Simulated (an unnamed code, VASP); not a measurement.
BeCr: VASP beside the unnamed code

INCAR

```
PREC = Accurate ; ENCUT = 600
EDIFF = 1E-6 ; ISMEAR = -1
SIGMA = 0.15 ; LREAL = F
LASPH = T ; NELM = 200
ALGO = Normal ; ISIF = 2
LWAVE = F ; LCHARG = F
ISPIN = 2 ; MAGMOM = 6 0
LORBIT = 11 ; LMAXMIX = 4
GGA = PE ; NBANDS = 18
GGA_COMPAT = F
```

Contents of KPOINTS:

```
Automatic mesh
0
Gamma
  3 3 3
```

The input POSCAR:

```
BeCr
1.0
   -2.4715160000      0.0792610000      2.3116940000
   -0.0548930000      2.4245340000      2.3360630000
   -2.5227410000      2.4513910000      0.0280360000
Cr Be
1 1
Direct
    0.6266740000      0.6209860000      0.0160290000
    0.8612790000      0.9118170000      0.2365670000
```

Input for the unnamed code:

```yaml
crystal:
  lattice:
  - [-2.471516, 0.079261, 2.311694]
  - [-0.054893, 2.424534, 2.336063]
  - [-2.522741, 2.451391, 0.028036]
  atoms:
  - symbol: Cr
    position: [0.626674, 0.620986, 0.016029]
    spin: 6.0
  - symbol: Be
    position: [0.861279, 0.911817, 0.236567]
    spin: 0.0
kpoints:
  mp_grid:
    grid: [3, 3, 3]
    shift: [0.0, 0.0, 0.0]
hamiltonian:
  xc: pbe
  dispersion: none
  pseudopotentials:
    kind: all_electron
    lapw: {basis_error: 0.0025 meV}
magnetization: {spin_polarized: true}
scf:
  occupations: {method: fermi_dirac, width: 0.15 eV}
  convergence: {dr2_threshold: 2e-11 eV}
  max_iter: 300
  n_bands: 28
output: {forces: true, stress: true}
```

Alike in both runs: task single point; functional PBE; k mesh 3 × 3 × 3; collinear spin.

|  | VASP | unnamed code |
| --- | --- | --- |
| version | VASP 6.6.1 | unnamed-code development build |
| potentials or method | VASP PAW PBE potentials, release 64 (Cr_pv, Be), cutoff 600 eV | all-electron full-potential LAPW, scalar-relativistic |
| occupations | fermi-dirac, width 0.15 eV | fermi-dirac |

VASP gave:

```
pressure (GPa)                                                : 16.0
traceless stress, the component that is largest in VASP (GPa) : 10.37
rms of the force components (eV/Å)                            : 0.826
net moment per atom (μB)                                      : 1.40
size of the moment on the site where the two differ most (μB) : 2.63
```

Question: What did the unnamed code give for the same quantities?

Answer: Pressure (GPa): 15.7; traceless stress, the component that is largest in VASP (GPa): 10.32; rms of the force components (eV/Å): 0.821; net moment per atom (μB): 1.39; size of the moment on the site where the two differ most (μB): 2.44.

Site moments also hang on the region over which each program counts them. Atom by atom the forces differ by 0.005 eV/Å (rms over components). The unnamed code ran all-electron here, and VASP with PAW potentials.

The k mesh is coarse, so the values compare programs but aren't converged.
